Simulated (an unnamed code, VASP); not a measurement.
**AgCl in VASP and in the unnamed code**

File POSCAR:

```
AgCl
1.0
    0.0000000000      2.5512980000      2.5512980000
    2.5512980000      0.0000000000      2.5512980000
    2.5512980000      2.5512980000      0.0000000000
Ag Cl
1 1
Direct
    0.5000000000      0.5000000000      0.5000000000
    0.0000000000      0.0000000000      0.0000000000
```

The input INCAR.step1:

```
ALGO = Normal ; EDIFF = 1E-5
ENCUT = 550 ; GGA = PE
GGA_COMPAT = False ; ISMEAR = 0
LASPH = True ; LCHARG = False
LREAL = False ; LWAVE = True
NBANDS = 16 ; NELM = 120
PREC = Accurate ; SIGMA = 0.05
```

INCAR.step2

```
ALGO = Normal ; EDIFF = 1E-6
ENCUT = 550 ; GGA_COMPAT = False
ISIF = 2 ; ISMEAR = 0
ISTART = 1 ; LASPH = True
LCHARG = False ; LMIXTAU = True
LREAL = False ; LWAVE = False
METAGGA = R2SCAN ; NBANDS = 16
NELM = 120 ; PREC = Accurate
SIGMA = 0.05
```

KPOINTS

```
k-points
0
Gamma
  8 8 8
```

Input for the unnamed code:

```yaml
crystal:
  lattice:
    - [0.0, 2.551298, 2.551298]
    - [2.551298, 0.0, 2.551298]
    - [2.551298, 2.551298, 0.0]
  atoms:
    - { symbol: Ag, position: [0.5, 0.5, 0.5] }
    - { symbol: Cl, position: [0.0, 0.0, 0.0] }
basis:
  ecutwfc: 500
kpoints:
  mp_grid: { grid: [8, 8, 8] }
hamiltonian:
  xc: r2scan
scf:
  occupations: { method: gaussian, width: 0.05 }
output:
  forces: true
  stress: true
  eigenvalues: true
```

Change from the starting cell: strain -0.080 along x and y, -0.080 along z, atoms carried along.

Alike in both runs: task single point; functional r2SCAN; k mesh 8 × 8 × 8; occupations gaussian, width 0.05 eV; no spin polarisation.

|  | VASP | unnamed code |
| --- | --- | --- |
| version | VASP 6.6.1 | unnamed code |
| potentials or method | VASP PAW PBE potentials, release 64 (Ag, Cl) | scalar-relativistic, plane waves, PAW |
| plane-wave cutoff (eV) | 550 | 500 |
| valence electrons in the cell | 18 | 26 |

VASP gave:

```
gap on the k mesh at the Fermi level (eV) : 1.59
least direct gap on the mesh (eV)         : 3.90
pressure (GPa)                            : 24.0
```

Task: Estimate the unnamed code's values.

Result: gap on the k mesh at the Fermi level (eV): 1.64; least direct gap on the mesh (eV): 3.92; pressure (GPa): 24.0.

VASP's potentials were made for PBE, not for r2SCAN. The functional is the same, so the differences come from potentials, cutoffs and numerics. VASP's potentials hold 18 valence electrons a cell and the unnamed code's 26, so a difference there can come from the potentials and not from the codes.

Cost of the runs:

|  | VASP | unnamed code |
| --- | --- | --- |
| wall time | not given | 3.1 s |
| run on | 1 core | 1 thread |
| processor | Intel Xeon 6975P-C (Granite Rapids) | Arm Neoverse V1 |
| launch command | `mpirun -np 1 vasp_std > vasp.out` | `dft run input.yaml --threads 1 --pin off --max-ram 2560MiB --backend cpu --events-out ev --progress --plain --runs-dir out` |

Each run was timed once on a shared host, so it is rough. A time includes anything else that the run computed. The unnamed code was a development build. These times show the scale of the cost.
